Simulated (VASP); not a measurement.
# TaTe in VASP: a series of runs, part 2 of 2

VASP 6.6.1.

## (3) Single point, r2SCAN

POSCAR

```
TaTe
1.0
    3.6169455900      0.0000000000      0.0000000000
    0.0000000000      3.6169455900      0.0000000000
    0.0000000000      0.0000000000      3.6169455900
Ta Te
1 1
Direct
   -0.0055980000      0.0032170000     -0.0009000000
    0.5081290000      0.5077520000      0.4998350000
```

INCAR.step1

```
PREC = Accurate
ENCUT = 550
ISMEAR = 1
SIGMA = 0.05
LREAL = F
LASPH = T
NELM = 120
NBANDS = 16
GGA = PE
ALGO = Normal
EDIFF = 1E-5
LWAVE = T
LCHARG = F
GGA_COMPAT = F
```

INCAR.step2

```
PREC = Accurate
ENCUT = 550
EDIFF = 1E-6
ISMEAR = 1
SIGMA = 0.05
LREAL = F
LASPH = T
NELM = 120
ALGO = Normal
ISIF = 2
LWAVE = F
LCHARG = T
METAGGA = R2SCAN
LMIXTAU = T
LELF = T
LVHAR = T
NBANDS = 16
ISTART = 1
GGA_COMPAT = F
```

KPOINTS

```
Automatic mesh
0
Gamma
  5 5 5
```

Potentials or basis: VASP PAW PBE potentials, release 64 (Ta_pv, Te).

Command:

```console
cat potpaw_PBE.64/Ta_pv/POTCAR potpaw_PBE.64/Te/POTCAR > POTCAR
cp INCAR.step1 INCAR
mpirun -np 1 vasp_std > vasp.out
cp INCAR.step2 INCAR
mpirun -np 1 vasp_std > vasp.out
```

OUTCAR:

```text
PREC = Accurate
   ENCUT = 550
   EDIFF = 1E-6
   ISMEAR = 1
   LREAL = F
   LASPH = T
   NELM = 120
   ISIF = 2
   METAGGA = R2SCAN
   ISTART = 1

 ion  position               nearest neighbor table
   1  0.994  0.003  0.999-   2 3.09   2 3.10   2 3.11   2 3.12   2 3.15   2 3.15   2 3.17   2 3.17

   2  0.508  0.508  0.500-   1 3.09   1 3.10   1 3.11   1 3.12   1 3.15   1 3.15   1 3.17   1 3.17

  LATTYP: Found a simple cubic cell.
 ALAT       =     3.6169455900

  Lattice vectors:

 A1 = (   3.6169455900,   0.0000000000,   0.0000000000)
 A2 = (   0.0000000000,   3.6169455900,   0.0000000000)
 A3 = (   0.0000000000,   0.0000000000,   3.6169455900)

Analysis of symmetry for initial positions (statically):
=====================================================================
 Subroutine PRICEL returns:
 Original cell was already a primitive cell.

 Routine SETGRP: Setting up the symmetry group for a
 simple cubic supercell.

 Subroutine GETGRP returns: Found  1 space group operations
 (whereof  1 operations were pure point group operations)
 out of a pool of 48 trial point group operations.

The static configuration has the point symmetry C_1 .

Analysis of symmetry for dynamics (positions and initial velocities):
=====================================================================
 Subroutine PRICEL returns:
 Original cell was already a primitive cell.

 Routine SETGRP: Setting up the symmetry group for a
 simple cubic supercell.

 Subroutine GETGRP returns: Found  1 space group operations
 (whereof  1 operations were pure point group operations)
 out of a pool of 48 trial point group operations.

The dynamic configuration has the point symmetry C_1 .

 Subroutine INISYM returns: Found  1 space group operations
 (whereof  1 operations are pure point group operations),
 and found     1 'primitive' translations

----------------------------------------------------------------------------------------

                                     Primitive cell

  volume of cell :      47.3180

  direct lattice vectors                    reciprocal lattice vectors
     3.616945590  0.000000000  0.000000000     0.276476374  0.000000000  0.000000000
     0.000000000  3.616945590  0.000000000     0.000000000  0.276476374  0.000000000
     0.000000000  0.000000000  3.616945590     0.000000000  0.000000000  0.276476374

  length of vectors
     3.616945590  3.616945590  3.616945590     0.276476374  0.276476374  0.276476374

  position of ions in fractional coordinates (direct lattice)
     0.994402000  0.003217000  0.999100000
     0.508129000  0.507752000  0.499835000

  ion indices of the primitive-cell ions
   primitive index   ion index
                 1           1
                 2           2

----------------------------------------------------------------------------------------

 KPOINTS: Automatic mesh

Automatic generation of k-mesh.
 Grid dimensions read from file:
 generate k-points for:    5    5    5

 Generating k-lattice:

  Cartesian coordinates                     Fractional coordinates (reciprocal lattice)
     0.055295275  0.000000000  0.000000000     0.200000000  0.000000000  0.000000000
     0.000000000  0.055295275  0.000000000     0.000000000  0.200000000  0.000000000
     0.000000000  0.000000000  0.055295275     0.000000000  0.000000000  0.200000000

  Length of vectors
     0.055295275  0.055295275  0.055295275

  Shift w.r.t. Gamma in fractional coordinates (k-lattice)
     0.000000000  0.000000000  0.000000000

 Subroutine IBZKPT returns following result:
 ===========================================

 Found     63 irreducible k-points:

 Following reciprocal coordinates:
            Coordinates               Weight
  0.000000  0.000000  0.000000      1.000000
  0.200000  0.000000  0.000000      2.000000
  0.000000  0.200000  0.000000      2.000000
  0.000000  0.000000  0.200000      2.000000
  0.400000  0.000000  0.000000      2.000000
  0.000000  0.400000  0.000000      2.000000
[... 16 lines left out ...]
  0.000000 -0.200000  0.400000      2.000000
  0.400000 -0.200000  0.000000      2.000000
 [... further k-points ...]
   k-points           NKPTS =     63   k-points in BZ     NKDIM =     63   number of bands    NBANDS=     16
   number of dos      NEDOS =    301   number of ions     NIONS =      2
   total plane-waves  NPLWV =  21952
   dimension x,y,z NGX =    28 NGY =   28 NGZ =   28
   dimension x,y,z NGXF=    56 NGYF=   56 NGZF=   56
   ions per type =               1   1
   NGX,Y,Z   is equivalent  to a cutoff of  12.87, 12.87, 12.87 a.u.
   NGXF,Y,Z  is equivalent  to a cutoff of  25.74, 25.74, 25.74 a.u.
 SYSTEM =  unknown system
   PREC   = accura    normal or accurate (medium, high low for compatibility)
   ISTART =      1    job   : 0-new  1-cont  2-samecut
   ICHARG =      0    charge: 1-file 2-atom 10-const
   ISPIN  =      1    spin polarized calculation?
   LNONCOLLINEAR =      F non collinear calculations
   LSORBIT =      F    spin-orbit coupling
   LASPH  =      T    aspherical Exc in radial PAW
   ENCUT  =  550.0 eV  40.42 Ry    6.36 a.u.   6.92  6.92  6.92*2*pi/ulx,y,z
   NELM   =    120;   NELMIN=  2; NELMDL=  0     # of ELM steps
   EDIFF  = 0.1E-05   stopping-criterion for ELM
   LREAL  =      F    real-space projection
   EDIFFG = 0.1E-04   stopping-criterion for IOM
   NSW    =      0    number of steps for IOM
   IBRION =     -1    ionic relax: 0-MD 1-quasi-New 2-CG
   NFREE  =      0    steps in history (QN), initial steepest desc. (CG)
   ISIF   =      2    stress and relaxation
   ISYM   =      2    0-nonsym 1-usesym 2-fastsym
   POTIM  = 0.5000    time-step for ionic-motion
   TEBEG  =    0.0;   TEEND  =   0.0 temperature during run
   PSTRESS=    0.0 pullay stress
   NELECT =      17.0000    total number of electrons
   NUPDOWN=      -1.0000    fix difference up-down
   EMIN   =  10.00;   EMAX   =-10.00  energy-range for DOS
   EFERMI =   0.00;   METHOD = LEGACY
   ISMEAR =     1;   SIGMA  =   0.05  broadening in eV -4-tet -1-fermi 0-gaus
   EFERMI_NEDOS =   21; number of points for ismear=-14 and -15
   IALGO  =     38    algorithm
   IMIX   =      4    mixing-type and parameters
     AMIX     =   0.40;   BMIX     =  1.00
     AMIX_MAG =   1.60;   BMIX_MAG =  1.00
  volume/ion in A,a.u.               =      23.66       159.66
  Fermi-wavevector in a.u.,A,eV,Ry     =   1.163811  2.199284 18.428496  1.354456
  Thomas-Fermi vector in A             =   2.300356
   LORBIT       =      0    0 simple, 1 ext, 2 COOP (PROOUT), +10 PAW based schemes
   METAGGA = R2SCAN    functional components
   LHFCALC =     F    Hartree Fock is set to
   AEXX    =    0.0000 exact exchange contribution
   IVDW    =     0    specifies the selected vdW correction
   LEPSILON=     F    determine dielectric tensor
   LRPA    =     F    only Hartree local field effects (RPA)
 non-spin polarized calculation
 Methfessel and Paxton  Order N= 1 SIGMA  =   0.05
  energy-cutoff  :      550.00
  volume of cell :       47.32
 maximum number of plane-waves:      1398
   NGX = 13   NGY = 13   NGZ = 13

 number of electron      17.0000002 magnetization

 Free energy of the ion-electron system (eV)
  ---------------------------------------------------
  ext. energy  EPLUGINS =         0.00000000
  ---------------------------------------------------
  free energy    TOTEN  =       -73.02742740 eV

  energy without entropy =      -73.02448000  energy(sigma->0) =      -73.02644493

 E-fermi :   7.8154     XC(G=0): -11.8480

 val. band max:        7.8151521004   @ k =  -0.4000   0.4000   0.2000
 cond. band min:       7.8181547482   @ k =  -0.4000  -0.2000   0.4000
 fundamental gap:      0.0030026479
 Fermi energy:         7.8153984494

 k-point     1 :       0.0000    0.0000    0.0000
  band No.  band energies     occupation
      1     -28.9694      2.00000
      2     -28.9691      2.00000
      3     -28.9689      2.00000
      4      -6.6465      2.00000
      5       5.3140      2.00000
      6       5.3599      2.00000
[... 8 lines left out ...]
     15      15.8835      0.00000
     16      17.6893      0.00000
[... 419 lines left out ...]
 k-point    24 :       0.4000   -0.2000    0.0000
  band No.  band energies     occupation
      1     -29.0390      2.00000
      2     -28.9895      2.00000
      3     -28.9601      2.00000
      4      -5.1097      2.00000
      5       0.6964      2.00000
      6       3.7621      2.00000
[... 8 lines left out ...]
     15      15.4757      0.00000
     16      15.9932      0.00000

 [... further k-points ...]

------------------------ aborting loop because EDIFF is reached ----------------------------------------

  FORCE on cell =-STRESS in cart. coord.  units (eV):
  Direction    XX          YY          ZZ          XY          YZ          ZX
  --------------------------------------------------------------------------------------
  -------------------------------------------------------------------------------------
  Total       -5.3643290     -5.3568767     -5.3569855      0.0358436      0.0019532      0.0058157
  in kB     -181.6352182   -181.3828835   -181.3865696      1.2136587      0.0661340      0.1969178
  external PRESSURE =    -181.4682237 kB  Pullay stress =       0.0000000 kB

 VOLUME and BASIS-vectors are now :
 -----------------------------------------------------------------------------
  energy-cutoff  :      550.00
  volume of cell :       47.32
      direct lattice vectors                 reciprocal lattice vectors
     3.616945590  0.000000000  0.000000000     0.276476374  0.000000000  0.000000000
     0.000000000  3.616945590  0.000000000     0.000000000  0.276476374  0.000000000
     0.000000000  0.000000000  3.616945590     0.000000000  0.000000000  0.276476374

 POSITION                                       TOTAL-FORCE (eV/Angst)
 -----------------------------------------------------------------------------------
      3.59670      0.01164      3.61369         0.008324      0.002500      0.000438
      1.83787      1.83651      1.80788        -0.008324     -0.002500     -0.000438
 -----------------------------------------------------------------------------------
    total drift:                                0.000038     -0.000132      0.000045

  FREE ENERGIE OF THE ION-ELECTRON SYSTEM (eV)
  ---------------------------------------------------
  free  energy   TOTEN  =       -73.0274274010 eV

  energy  without entropy=      -73.0244800027  energy(sigma->0) =      -73.02644493
```

OSZICAR.step1:

```text
N       E                     dE             d eps       ncg     rms          rms(c)
DAV:   1     0.966187736673E+02    0.96619E+02   -0.81722E+03  2016   0.969E+02
DAV:   2    -0.118917951347E+02   -0.10851E+03   -0.10411E+03  2752   0.246E+02
DAV:   3    -0.147880762453E+02   -0.28963E+01   -0.28800E+01  2320   0.370E+01
DAV:   4    -0.148148557525E+02   -0.26780E-01   -0.26774E-01  2536   0.396E+00
DAV:   5    -0.148153796487E+02   -0.52390E-03   -0.52389E-03  2296   0.535E-01    0.966E+00
DAV:   6    -0.141780567771E+02    0.63732E+00   -0.12375E+00  2184   0.824E+00    0.430E+00
DAV:   7    -0.141376839426E+02    0.40373E-01   -0.93591E-02  2176   0.187E+00    0.189E+00
DAV:   8    -0.141279258280E+02    0.97581E-02   -0.29935E-02  2344   0.973E-01    0.446E-01
DAV:   9    -0.141279411971E+02   -0.15369E-04   -0.67760E-04  2448   0.174E-01    0.351E-01
DAV:  10    -0.141279455278E+02   -0.43307E-05   -0.23080E-04  2240   0.128E-01    0.297E-02
DAV:  11    -0.141279479840E+02   -0.24562E-05   -0.99610E-06  1936   0.264E-02
   1 F= -.14127948E+02 E0= -.14127296E+02  d E =-.195669E-02
```

It took 84 s on 1 thread of Intel Xeon 6975P-C (Granite Rapids), shared host; peak memory 0.2 GiB.

What came out:

```
Free energy   : -73.0274 eV
Pressure      : -18.1 GPa
Largest force : 0.009 eV/Å
```

Forces on the atoms (eV/Å):
```
Ta   0.008  0.003  0.000
Te  -0.008 -0.003  0.000
```

Stress tensor (GPa, compression positive):
```
-18.16   0.12   0.02
  0.12 -18.14   0.01
  0.02   0.01 -18.14
```

Caveat: the PAW data sets were made with another functional, which shifts forces and pressure a little; spin-orbit coupling is left out, which moves the levels of the heavy elements.

## (4) Single point, r2SCAN

POSCAR is that of step 3.

INCAR.step1

```
SYSTEM = TaTe
PREC = Accurate ; ENCUT = 550
ISMEAR = 1 ; SIGMA = 0.05
LREAL = .False. ; LASPH = .True.
NELM = 120 ; NBANDS = 16
GGA = PE ; ALGO = Normal
EDIFF = 1E-5 ; LWAVE = .True.
LCHARG = .False. ; GGA_COMPAT = .False.
```

INCAR.step2

```
SYSTEM = TaTe
PREC = Accurate ; ENCUT = 550
EDIFF = 1E-6 ; ISMEAR = 1
SIGMA = 0.05 ; LREAL = .False.
LASPH = .True. ; NELM = 120
ALGO = Normal ; ISIF = 2
LWAVE = .False. ; LCHARG = .False.
METAGGA = R2SCAN ; LMIXTAU = .True.
NBANDS = 16 ; ISTART = 1
GGA_COMPAT = .False.
```

KPOINTS

```
regular mesh
0
Gamma
  5 5 5
  0 0 0
```

Command:

```console
cat potpaw_PBE.64/Ta_pv/POTCAR potpaw_PBE.64/Te/POTCAR > POTCAR
cp INCAR.step1 INCAR
mpirun -np 1 vasp_std > vasp.out
cp INCAR.step2 INCAR
mpirun -np 1 vasp_std > vasp.out
```

Wall time 79 s (1 thread of Intel Xeon 6975P-C (Granite Rapids), shared host); peak memory 0.2 GiB.

The run converged. Its results:

| Quantity | Value |
| --- | --- |
| Free energy | -73.0274 eV |
| Pressure | -18.1 GPa |
| Largest force | 0.009 eV/Å |

Forces on the atoms (eV/Å):
```
Ta   0.008  0.003  0.000
Te  -0.008 -0.003  0.000
```

Stress tensor (GPa, compression positive):
```
-18.16   0.12   0.02
  0.12 -18.14   0.01
  0.02   0.01 -18.14
```

Levels at points of the mesh, in eV from the Fermi level:
```
           k point  band 4  band 5  band 6  band 7  band 8  band 9  band 10  band 11  band 12  band 13
(0.00, 0.00, 0.00)  -14.46   -2.50   -2.46   -1.82   -1.81   -1.75     0.75     1.11     1.12     1.12
```

Caveat: the PAW data sets were made with another functional, which shifts forces and pressure a little; spin-orbit coupling is left out, which moves the levels of the heavy elements.
